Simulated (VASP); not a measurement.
# Al2O3 (R-3c) in VASP: notebook

Runs on Al2O3. Level: PBE. Tasks: electric field gradients, dielectric tensor.

All numbers are computed with VASP 6.6.1; they aren't measurements. Logs are shortened: lines on timing, memory, paths and dates and some standing lists are left out, and cuts for length are marked.

### 1 The cell of the first run

Symmetry: R-3c, No. 167, trigonal system. Conventional cell: a = 4.805 Å, b = 4.805 Å, c = 13.116 Å, α = 90.00°, β = 90.00°, γ = 120.00°. Al (site symmetry 3) has 6 O at 1.87 to 1.99 Å within 2.5 Å. O (site symmetry 2) has 4 Al at 1.87 to 1.99 Å and 12 O at 2.55 to 2.89 Å within 2.9 Å.

### 2 Electric field gradients, PBE

The input, INCAR:

```
SYSTEM = Al2O3
ALGO = Normal
EDIFF = 1E-8
ENCUT = 520
GGA = PE
GGA_COMPAT = .False.
ISIF = 2
ISMEAR = -1
LASPH = .True.
LCHARG = .False.
LEFG = .True.
LREAL = .False.
LWAVE = .False.
NBANDS = 35
NELM = 120
PREC = Accurate
SIGMA = 0.05
```

The input, KPOINTS:

```
k-points
0
Gamma
  6 6 6
  0 0 0
```

The input, POSCAR:

```
Al2O3
1.0
    2.4025136104      1.3870918797      4.3720844159
   -2.4025136104      1.3870918797      4.3720844159
    0.0000000000     -2.7741837594      4.3720844159
Al O
4 6
Direct
    0.6479040000      0.6479040000      0.6479040000
    0.8520960000      0.8520960000      0.8520960000
    0.1479040000      0.1479040000      0.1479040000
    0.3520960000      0.3520960000      0.3520960000
    0.4438545000      0.0561455000      0.7500000000
    0.9438545000      0.2500000000      0.5561455000
    0.0561455000      0.7500000000      0.4438545000
    0.7500000000      0.4438545000      0.0561455000
    0.2500000000      0.5561455000      0.9438545000
    0.5561455000      0.9438545000      0.2500000000
```

Potentials or basis: VASP PAW PBE potentials, release 64 (Al, O).

Run with:

```
$ cat potpaw_PBE.64/Al/POTCAR potpaw_PBE.64/O/POTCAR > POTCAR
$ mpirun -np 1 vasp_std > vasp.out
```

OUTCAR:

```text
SYSTEM = Al2O3
   EDIFF = 1E-8
   ENCUT = 520
   GGA = PE
   ISIF = 2
   ISMEAR = -1
   LASPH = .True.
   LREAL = .False.
   NELM = 120
   PREC = Accurate

 ion  position               nearest neighbor table
   1  0.648  0.648  0.648-   6 1.87  10 1.87   9 1.87   5 1.99   7 1.99   8 1.99   2 2.68   4 2.82
                             4 2.82   4 2.82   2 3.25   2 3.25   2 3.25
   2  0.852  0.852  0.852-   9 1.87  10 1.87   6 1.87   5 1.99   8 1.99   7 1.99   1 2.68   3 2.82
                             3 2.82   3 2.82   1 3.25   1 3.25   1 3.25
   3  0.148  0.148  0.148-   8 1.87   5 1.87   7 1.87  10 1.99   9 1.99   6 1.99   4 2.68   2 2.82
                             2 2.82   2 2.82   4 3.25   4 3.25   4 3.25
   4  0.352  0.352  0.352-   7 1.87   5 1.87   8 1.87  10 1.99   6 1.99   9 1.99   3 2.68   1 2.82
                             1 2.82   1 2.82   3 3.25   3 3.25   3 3.25
   5  0.444  0.056  0.750-   3 1.87   4 1.87   1 1.99   2 1.99
   6  0.944  0.250  0.556-   1 1.87   2 1.87   4 1.99   3 1.99
   7  0.056  0.750  0.444-   4 1.87   3 1.87   1 1.99   2 1.99
   8  0.750  0.444  0.056-   3 1.87   4 1.87   2 1.99   1 1.99
   9  0.250  0.556  0.944-   2 1.87   1 1.87   3 1.99   4 1.99
  10  0.556  0.944  0.250-   1 1.87   2 1.87   3 1.99   4 1.99

  LATTYP: Found a trigonal (rhomboedric) cell.
 ALAT       =     5.1779549699
 COS(alpha) =     0.5694286086

  Lattice vectors:

 A1 = (   2.4025136104,   1.3870918797,   4.3720844159)
 A2 = (  -2.4025136104,   1.3870918797,   4.3720844159)
 A3 = (   0.0000000000,  -2.7741837594,   4.3720844159)

Analysis of symmetry for initial positions (statically):
=====================================================================
 Subroutine PRICEL returns:
 Original cell was already a primitive cell.

 Routine SETGRP: Setting up the symmetry group for a
 trigonal (rhombohedral) supercell.

 Subroutine GETGRP returns: Found 12 space group operations
 (whereof  6 operations were pure point group operations)
 out of a pool of 12 trial point group operations.

The static configuration has the point symmetry S_6 .
 The point group associated with its full space group is D_3d.

Analysis of symmetry for dynamics (positions and initial velocities):
=====================================================================
 Subroutine PRICEL returns:
 Original cell was already a primitive cell.

 Routine SETGRP: Setting up the symmetry group for a
 trigonal (rhombohedral) supercell.

 Subroutine GETGRP returns: Found 12 space group operations
 (whereof  6 operations were pure point group operations)
 out of a pool of 12 trial point group operations.

The dynamic configuration has the point symmetry S_6 .
 The point group associated with its full space group is D_3d.

 Subroutine INISYM returns: Found 12 space group operations
 (whereof  6 operations are pure point group operations),
 and found     1 'primitive' translations

----------------------------------------------------------------------------------------

                                     Primitive cell

  volume of cell :      87.4200

  direct lattice vectors                    reciprocal lattice vectors
     2.402513610  1.387091880  4.372084416     0.208115366  0.120155463  0.076241285
    -2.402513610  1.387091880  4.372084416    -0.208115366  0.120155463  0.076241285
     0.000000000 -2.774183759  4.372084416     0.000000000 -0.240310925  0.076241285

  length of vectors
     5.177954970  5.177954970  5.177954970     0.252115201  0.252115201  0.252115201

  position of ions in fractional coordinates (direct lattice)
     0.647904000  0.647904000  0.647904000
     0.852096000  0.852096000  0.852096000
     0.147904000  0.147904000  0.147904000
     0.352096000  0.352096000  0.352096000
     0.443854500  0.056145500  0.750000000
     0.943854500  0.250000000  0.556145500
     0.056145500  0.750000000  0.443854500
     0.750000000  0.443854500  0.056145500
     0.250000000  0.556145500  0.943854500
     0.556145500  0.943854500  0.250000000

  ion indices of the primitive-cell ions
   primitive index   ion index
                 1           1
                 2           2
                 3           3
                 4           4
                 5           5
                 6           6
                 7           7
                 8           8
                 9           9
                10          10

----------------------------------------------------------------------------------------

 KPOINTS: k-points

Automatic generation of k-mesh.
 Grid dimensions read from file:
 generate k-points for:    6    6    6

 Generating k-lattice:

  Cartesian coordinates                     Fractional coordinates (reciprocal lattice)
     0.034685894  0.020025910  0.012706881     0.166666667 -0.000000000  0.000000000
    -0.034685894  0.020025910  0.012706881    -0.000000000  0.166666667  0.000000000
[... 52 lines left out ...]
   ISPIN  =      1    spin polarized calculation?
   LNONCOLLINEAR =      F non collinear calculations
   LSORBIT =      F    spin-orbit coupling
   LASPH  =      T    aspherical Exc in radial PAW
   ENCUT  =  520.0 eV  38.22 Ry    6.18 a.u.   9.63  9.63  9.63*2*pi/ulx,y,z
   NELM   =    120;   NELMIN=  2; NELMDL= -5     # of ELM steps
   EDIFF  = 0.1E-07   stopping-criterion for ELM
   LREAL  =      F    real-space projection
   EDIFFG = 0.1E-06   stopping-criterion for IOM
   NSW    =      0    number of steps for IOM
   IBRION =     -1    ionic relax: 0-MD 1-quasi-New 2-CG
   NFREE  =      0    steps in history (QN), initial steepest desc. (CG)
   ISIF   =      2    stress and relaxation
   ISYM   =      2    0-nonsym 1-usesym 2-fastsym
   POTIM  = 0.5000    time-step for ionic-motion
   TEBEG  =    0.0;   TEEND  =   0.0 temperature during run
   PSTRESS=    0.0 pullay stress
   NELECT =      48.0000    total number of electrons
   NUPDOWN=      -1.0000    fix difference up-down
   EMIN   =  10.00;   EMAX   =-10.00  energy-range for DOS
   EFERMI =   0.00;   METHOD = LEGACY
   ISMEAR =    -1;   SIGMA  =   0.05  broadening in eV -4-tet -1-fermi 0-gaus
   EFERMI_NEDOS =   21; number of points for ismear=-14 and -15
   IALGO  =     38    algorithm
   IMIX   =      4    mixing-type and parameters
     AMIX     =   0.40;   BMIX     =  1.00
     AMIX_MAG =   1.60;   BMIX_MAG =  1.00
  volume/ion in A,a.u.               =       8.74        58.99
  Fermi-wavevector in a.u.,A,eV,Ry     =   1.340556  2.533283 24.450898  1.797090
  Thomas-Fermi vector in A             =   2.468859
   LORBIT       =      0    0 simple, 1 ext, 2 COOP (PROOUT), +10 PAW based schemes
   GGA     = PE    functional components
   LHFCALC =     F    Hartree Fock is set to
   AEXX    =    0.0000 exact exchange contribution
   IVDW    =     0    specifies the selected vdW correction
   LEPSILON=     F    determine dielectric tensor
   LRPA    =     F    only Hartree local field effects (RPA)
 non-spin polarized calculation
  energy-cutoff  :      520.00
  volume of cell :       87.42
 maximum number of plane-waves:      2370
 NGX is ok and might be reduce to    40

 number of electron      48.0000009 magnetization

 Free energy of the ion-electron system (eV)
  ---------------------------------------------------
  ext. energy  EPLUGINS =         0.00000000
  ---------------------------------------------------
  free energy    TOTEN  =       -74.81180053 eV

  energy without entropy =      -74.81180053  energy(sigma->0) =      -74.81180053

 E-fermi :   6.9157     XC(G=0): -11.5481

 val. band max:        5.8204932295   @ k =   0.0000   0.0000   0.0000
 cond. band min:      11.6965501690   @ k =   0.0000   0.0000   0.0000
 fundamental gap:      5.8760569395
 Fermi energy:         6.9157414991

 k-point     1 :       0.0000    0.0000    0.0000
  band No.  band energies     occupation
      1     -13.2069      2.00000
      2     -10.9794      2.00000
      3     -10.7138      2.00000
      4     -10.7138      2.00000
      5     -10.4062      2.00000
      6     -10.4062      2.00000
[... 901 lines left out ...]
     34      19.0414      0.00000
     35      19.1485      0.00000

 [... further k-points ...]

------------------------ aborting loop because EDIFF is reached ----------------------------------------

  FORCE on cell =-STRESS in cart. coord.  units (eV):
  Direction    XX          YY          ZZ          XY          YZ          ZX
  --------------------------------------------------------------------------------------
  -------------------------------------------------------------------------------------
  Total        0.2048926      0.2048926      0.1442604      0.0000000      0.0000000      0.0000000
  in kB        3.7551390      3.7551390      2.6439108      0.0000000      0.0000000      0.0000000
  external PRESSURE =       3.3847296 kB  Pullay stress =       0.0000000 kB

 VOLUME and BASIS-vectors are now :
 -----------------------------------------------------------------------------
  energy-cutoff  :      520.00
  volume of cell :       87.42
      direct lattice vectors                 reciprocal lattice vectors
     2.402513610  1.387091880  4.372084416     0.208115366  0.120155463  0.076241285
    -2.402513610  1.387091880  4.372084416    -0.208115366  0.120155463  0.076241285
     0.000000000 -2.774183759  4.372084416     0.000000000 -0.240310925  0.076241285

 POSITION                                       TOTAL-FORCE (eV/Angst)
 -----------------------------------------------------------------------------------
      0.00000      0.00000      8.49807         0.000000     -0.000000     -0.012647
      0.00000      0.00000     11.17631         0.000000     -0.000000      0.012647
      0.00000      0.00000      1.93995         0.000000     -0.000000     -0.012647
      0.00000      0.00000      4.61818         0.000000      0.000000      0.012647
      0.93148     -1.38709      5.46511        -0.006302     -0.000000     -0.000000
      1.66699      0.11314      7.65115        -0.003151     -0.005458      0.000000
     -1.66699     -0.11314      5.46511         0.003151      0.005458      0.000000
      0.73552      1.50023      5.46511         0.003151     -0.005458      0.000000
     -0.73552     -1.50023      7.65115        -0.003151      0.005458      0.000000
     -0.93148      1.38709      7.65115         0.006302      0.000000     -0.000000
 -----------------------------------------------------------------------------------
    total drift:                               -0.000000      0.000000     -0.000000

  FREE ENERGIE OF THE ION-ELECTRON SYSTEM (eV)
  ---------------------------------------------------
  free  energy   TOTEN  =       -74.8118005262 eV

  energy  without entropy=      -74.8118005261  energy(sigma->0) =      -74.81180053

 Electric field gradients (V/A^2)
---------------------------------------------------------------------
 ion       V_xx      V_yy      V_zz      V_xy      V_xz      V_yz
---------------------------------------------------------------------
   1      -2.922    -2.922     5.845     0.000    -0.000     0.000
   2      -2.922    -2.922     5.845    -0.000     0.000     0.000
   3      -2.922    -2.922     5.845    -0.000     0.000     0.000
   4      -2.922    -2.922     5.845    -0.000    -0.000     0.000
   5       9.544    -6.129    -3.415    -0.000    -0.000   -34.195
   6      -2.211     5.626    -3.415     6.786   -29.614    17.098
   7      -2.211     5.626    -3.415     6.786   -29.614    17.098
   8      -2.211     5.626    -3.415    -6.786    29.614    17.098
   9      -2.211     5.626    -3.415    -6.786    29.614    17.098
  10       9.544    -6.129    -3.415    -0.000    -0.000   -34.195
---------------------------------------------------------------------

 Electric field gradients after diagonalization (V/A^2)
 (convention: |V_zz| > |V_xx| > |V_yy|)
----------------------------------------------------------------------
 ion       V_xx      V_yy      V_zz     asymmetry (V_yy - V_xx)/ V_zz
----------------------------------------------------------------------
   1      -2.922    -2.922     5.845       0.000
   2      -2.922    -2.922     5.845       0.000
   3      -2.922    -2.922     5.845       0.000
   4      -2.922    -2.922     5.845       0.000
   5      29.450     9.544   -38.994       0.511
   6      29.450     9.544   -38.994       0.511
   7      29.450     9.544   -38.994       0.511
   8      29.450     9.544   -38.994       0.511
   9      29.450     9.544   -38.994       0.511
  10      29.450     9.544   -38.994       0.511
----------------------------------------------------------------------

           NMR quadrupolar parameters

 Cq : quadrupolar parameter    Cq=e*Q*V_zz/h
 eta: asymmetry parameters     (V_yy - V_xx)/ V_zz
 Q  : nuclear electric quadrupole moment in mb (millibarn)
----------------------------------------------------------------------
 ion       Cq(MHz)       eta       Q (mb)
----------------------------------------------------------------------
   1       0.014       0.000       1.000
   2       0.014       0.000       1.000
   3       0.014       0.000       1.000
   4       0.014       0.000       1.000
   5      -0.094       0.511       1.000
   6      -0.094       0.511       1.000
   7      -0.094       0.511       1.000
   8      -0.094       0.511       1.000
   9      -0.094       0.511       1.000
  10      -0.094       0.511       1.000
----------------------------------------------------------------------
```

Run time: 2.5 min. Hardware: 1 thread of Oxide Virtual Turin-like, shared host; peak memory 0.23 GiB.

Results:

* Free energy: -74.8118 eV
* Pressure: 0.3 GPa
* Largest force: 0.013 eV/Å
* Band gap on the k mesh: 5.88 eV
* Largest electric field gradient by atom: Al +5.8; O -39.0 V/Å²

Forces in eV/Å, atoms in the order of the input:
```
Al   0.000  0.000 -0.013
Al   0.000  0.000  0.013
Al   0.000  0.000 -0.013
Al   0.000  0.000  0.013
O   -0.006  0.000  0.000
O   -0.003 -0.005  0.000
O    0.003  0.005  0.000
O    0.003 -0.005  0.000
O   -0.003  0.005  0.000
O    0.006  0.000  0.000
```

Levels at points of the mesh, in eV from the valence-band top:
| k point | band 20 | band 21 | band 22 | band 23 | band 24 | band 25 | band 26 | band 27 | band 28 | band 29 |
| --- | --- | --- | --- | --- | --- | --- | --- | --- | --- | --- |
| (0.00, 0.00, 0.00) | -0.46 | -0.46 | -0.03 | -0.03 | 0.00 | 5.88 | 8.92 | 10.39 | 11.28 | 11.28 |
| (0.50, 0.00, 0.00) | -1.28 | -0.86 | -0.86 | -0.25 | -0.25 | 9.16 | 9.16 | 9.37 | 9.37 | 11.61 |
| (0.50, 0.50, 0.00) | -1.25 | -0.97 | -0.87 | -0.70 | -0.23 | 9.38 | 9.50 | 9.64 | 10.16 | 10.92 |
| (0.50, 0.50, 0.50) | -1.92 | -0.35 | -0.35 | -0.35 | -0.35 | 8.38 | 8.38 | 10.87 | 10.87 | 12.11 |

Electric field gradients, principal values (V/Å²):
```tsv
atom	least	middle	greatest (by size)
1 Al	-2.922	-2.922	5.845
2 Al	-2.922	-2.922	5.845
3 Al	-2.922	-2.922	5.845
4 Al	-2.922	-2.922	5.845
5 O	9.544	29.450	-38.994
6 O	9.544	29.450	-38.994
7 O	9.544	29.450	-38.994
8 O	9.544	29.450	-38.994
9 O	9.544	29.450	-38.994
10 O	9.544	29.450	-38.994
```

Caveat: without QUAD_EFG the Cq values of the log hold for a quadrupole moment of 1 mb, not for the nuclei.

(Part 1 of 2 ends here.)
